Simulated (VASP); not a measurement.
Crystal: Be.

```
Be
1.0
     1.25521   -3.98178    0.00000
     1.25521    3.98178    0.00000
     0.00000    0.00000    3.32194
Be
4
Cartesian
  1.2552 3.2014 3.0230
  1.2552 -0.7804 1.9599
  1.2552 -3.2014 0.2990
  1.2552 0.7804 1.3620
```

| Property | Result |
| --- | --- |
| Program | VASP 6.6.1 |
| Task | relaxation of cell and atoms |
| Functional | PBEsol |
| Potentials or basis | VASP PAW PBE potentials, release 64 (Be) |
| Cutoff | 600 eV |
| k mesh | 8 × 8 × 6 |
| Occupations | gaussian, width 0.1 eV |
| Spin | no spin polarisation |

At the start: pressure 57.4 GPa; volume 8.30 Å³/atom.

**Question.** How do energy, volume and symmetry change on relaxing?

**Answer.** Over 14 steps the energy falls by 1974.7 meV/atom and the volume is 8.85 Å³/atom (+6.6 %); space group Cmce (No. 64, to 0.1 Å) before, Fmmm (No. 69, to 0.1 Å).

The path:
| step | energy change (eV) | largest force (eV/Å) | pressure (GPa) | volume (Å³) |
| --- | --- | --- | --- | --- |
| 1 | 0.0000 | 8.1061 | 57.39 | 33.21 |
| 2 | -6.0939 | 0.8802 | -19.26 | 49.61 |
| 3 | -6.2338 | 1.2664 | -16.05 | 46.41 |
| 4 | -6.2342 | 1.3208 | -15.64 | 46.12 |
| 5 | -7.1657 | 0.9511 | -12.11 | 40.47 |
| 6 | -7.6250 | 0.3659 | -1.98 | 35.17 |
| 7 | -7.6267 | 0.3979 | -0.88 | 34.82 |
| 8 | -7.7576 | 0.2615 | 2.06 | 33.97 |
| 9 | -7.8051 | 0.4049 | 7.23 | 33.10 |
| 10 | -7.8747 | 0.2696 | 4.11 | 34.29 |
| 11 | -7.8748 | 0.2689 | 4.02 | 34.33 |
| 12 | -7.8984 | 0.0520 | 0.08 | 35.35 |
| 13 | -7.8984 | 0.0462 | -0.04 | 35.38 |
| 14 | -7.8989 | 0.0124 | -0.02 | 35.38 |

Final structure:
```cif
data_structure
_symmetry_space_group_name_H-M 'P 1'
_symmetry_Int_Tables_number 1
_cell_length_a 4.4554
_cell_length_b 4.4554
_cell_length_c 3.6115
_cell_angle_alpha 90.000
_cell_angle_beta 90.000
_cell_angle_gamma 150.424
_cell_volume 35.38
loop_
_atom_site_label
_atom_site_type_symbol
_atom_site_fract_x
_atom_site_fract_y
_atom_site_fract_z
_atom_site_occupancy
Be1 Be 0.14198 0.85802 0.99992 1
Be2 Be 0.64198 0.35802 0.50008 1
Be3 Be 0.85802 0.14198 0.00008 1
Be4 Be 0.35802 0.64198 0.49992 1
```

Caveat: the PAW data sets were made with another functional, which shifts forces and pressure a little.

The PBEsol cell relaxation behind this (4 atoms in its input) took 7.4 min (wall time) on one MPI rank of Intel Xeon 8259CL. Command: `mpirun -np 1 vasp_std > vasp.out`. The host was shared, so the time is rough.
